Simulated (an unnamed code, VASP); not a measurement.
# Sn: VASP beside the unnamed code

Contents of POSCAR:

```
Sn
1.0
    3.1837979378      3.1837979378      0.0000000000
   -3.1837979378      3.1837979378      0.0000000000
    0.0000000000      0.0000000000      6.3675958756
Sn
4
Direct
    0.0000000000      0.0000000000      0.5000000000
    0.0000000000      0.5000000000      0.2500000000
    0.5000000000      0.5000000000      0.0000000000
    0.5000000000      0.0000000000      0.7500000000
```

The input INCAR.step1:

```
SYSTEM = Sn
  PREC = Accurate
  ENCUT = 520
  ISMEAR = 0
  SIGMA = 0.1
  LREAL = .FALSE.
  LASPH = .TRUE.
  NELM = 100
  NBANDS = 36
  GGA = PE
  ALGO = Normal
  EDIFF = 1E-4
  LWAVE = .TRUE.
  LCHARG = .FALSE.
```

File INCAR.step2:

```
SYSTEM = Sn
  PREC = Accurate
  ENCUT = 520
  EDIFF = 1E-6
  ISMEAR = 0
  SIGMA = 0.1
  LREAL = .FALSE.
  LASPH = .TRUE.
  NELM = 100
  ALGO = Normal
  ISIF = 2
  LWAVE = .FALSE.
  LCHARG = .FALSE.
  METAGGA = R2SCAN
  LMIXTAU = .TRUE.
  NBANDS = 36
  ISTART = 1
```

The input KPOINTS:

```
Automatic mesh
0
G
  12 12 8
  0 0 0
```

Input for the unnamed code:

```yaml
crystal:
  lattice:
    - [3.1837979378, 3.1837979378, 0.0]
    - [-3.1837979378, 3.1837979378, 0.0]
    - [0.0, 0.0, 6.3675958756]
  atoms:
    - { symbol: Sn, position: [0.0, 0.0, 0.5] }
    - { symbol: Sn, position: [0.0, 0.5, 0.25] }
    - { symbol: Sn, position: [0.5, 0.5, 0.0] }
    - { symbol: Sn, position: [0.5, 0.0, 0.75] }
basis:
  ecutwfc: 500
kpoints:
  mp_grid: { grid: [12, 12, 8] }
hamiltonian:
  xc: r2scan
scf:
  occupations: { method: gaussian, width: 0.1 }
output:
  forces: true
  stress: true
  eigenvalues: true
  write_density: true
  write_potential: true
  elf: true
  volumetric_format: npy
```

Change from the starting cell: equal strain along all axes, cell held, atoms relaxed: -3.0 %.

Alike in both runs: task single point; functional r2SCAN; k mesh 12 × 12 × 8; occupations gaussian, width 0.1 eV; no spin polarisation.

|  | VASP | unnamed code |
| --- | --- | --- |
| version | VASP 6.6.1 | unnamed code |
| potentials or method | VASP PAW PBE potentials, release 64 (Sn_d) | scalar-relativistic, plane waves, PAW |
| plane-wave cutoff (eV) | 520 | 500 |
| valence electrons in the cell | 56 | 56 |

```csv
,VASP,unnamed code,unnamed code less VASP
gap on the k mesh at the Fermi level (eV),none,none,-
pressure (GPa),4.9,4.9,+0.01
```

VASP's potentials were made for PBE, not for r2SCAN. A gap of «none» marks a metal or a gap that the smearing closes. With one functional, cell and mesh, what is left measures potentials, basis and numerics.

How long it took:

- unnamed code: 97 s of wall time on 1 thread of an Arm Neoverse V2, started by `dft run input.yaml --threads 1 --pin off --max-ram 2560MiB --backend cpu --events-out ev --progress --plain --runs-dir out`.

Each run was timed once on a shared host, so it is rough. A run may also have computed things that aren't shown. The unnamed code was a development build.
